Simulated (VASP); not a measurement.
Wanted: the native input for a VASP 6.6.1 run.

```yaml
Task: relaxation of cell and atoms
Functional: PBE
Potentials_or_basis: VASP PAW PBE potentials, release 64 (Mn_pv, Cu)
Cutoff: 600 eV
k_mesh: 18 × 18 × 4
Occupations: gaussian, width 0.1 eV
Spin: no spin polarisation
Dipole_correction: no
Further_INCAR_settings: ALGO = Fast; EDIFF = 1e-06; IBRION = 2; EDIFFG = -0.01; NSW = 100; ISIF = 3
```

The structure of MnCu2 lies in POSCAR:

```
MnCu2
1.0
    2.5295440190      0.0000000000      0.0000000000
   -1.2647720095      2.1906493804      0.0000000000
    0.0000000000      0.0000000000     12.5018056283
Mn Cu
2 4
Direct
    0.3333333333      0.6666666667      0.4269215480
    0.6666666667      0.3333333333      0.5730784520
    0.3333333333      0.6666666667      0.7449086809
    0.3333333333      0.6666666667      0.0849176024
    0.6666666667      0.3333333333      0.9150823976
    0.6666666667      0.3333333333      0.2550913191
```

One way to write it, as run:

INCAR

```
SYSTEM = MnCu2
PREC     = Accurate       ! precision mode
ENCUT    = 600            ! plane-wave cutoff, eV
EDIFF    = 1E-6           ! SCF threshold, eV
ISMEAR   = 0              ! smearing method
SIGMA    = 0.1            ! smearing width, eV
LREAL    = .False.        ! projectors in reciprocal space
LASPH    = .True.         ! aspherical terms in the spheres
NELM     = 100            ! most SCF steps
ALGO     = Fast           ! electronic algorithm
ISIF     = 3              ! what is computed and relaxed
LWAVE    = .False.        ! write WAVECAR
LCHARG   = .False.        ! write CHGCAR
GGA      = PE             ! functional
IBRION   = 2              ! ionic algorithm
NSW      = 100            ! ionic steps
EDIFFG   = -0.01          ! ionic threshold
```

KPOINTS

```
Automatic mesh
0
Gamma
  18 18 4
  0 0 0
```

Potentials or basis: VASP PAW PBE potentials, release 64 (Mn_pv, Cu).

Command:

```sh
$ cat potpaw_PBE.64/Mn_pv/POTCAR potpaw_PBE.64/Cu/POTCAR > POTCAR
$ mpirun -np 1 vasp_std > vasp.out
```

Results of the run:

```
Relaxed volume                        : 11.58 Å³/atom
Relaxed cell                          : a = 2.532 Å, b = 2.532 Å, c = 12.514 Å, α = 90.00°, β = 90.00°, γ = 120.00°
Space group after relaxing (to 0.1 Å) : P-3m1 (No. 164)
Energy gained by relaxing             : 0.0 meV/atom
Ionic steps                           : 9
Pressure after relaxing               : 0.0 GPa
Largest force after relaxing          : 0.008 eV/Å
Band gap on the k mesh                : zero (bands 35 and 36 overlap by 2.05 eV)
```

Caveat: the run has no spin polarisation.

Wall time 20 min on 1 thread of Intel(R) Xeon(R) 6975P-C (Granite Rapids), on a shared host, peak memory 0.49 GiB.
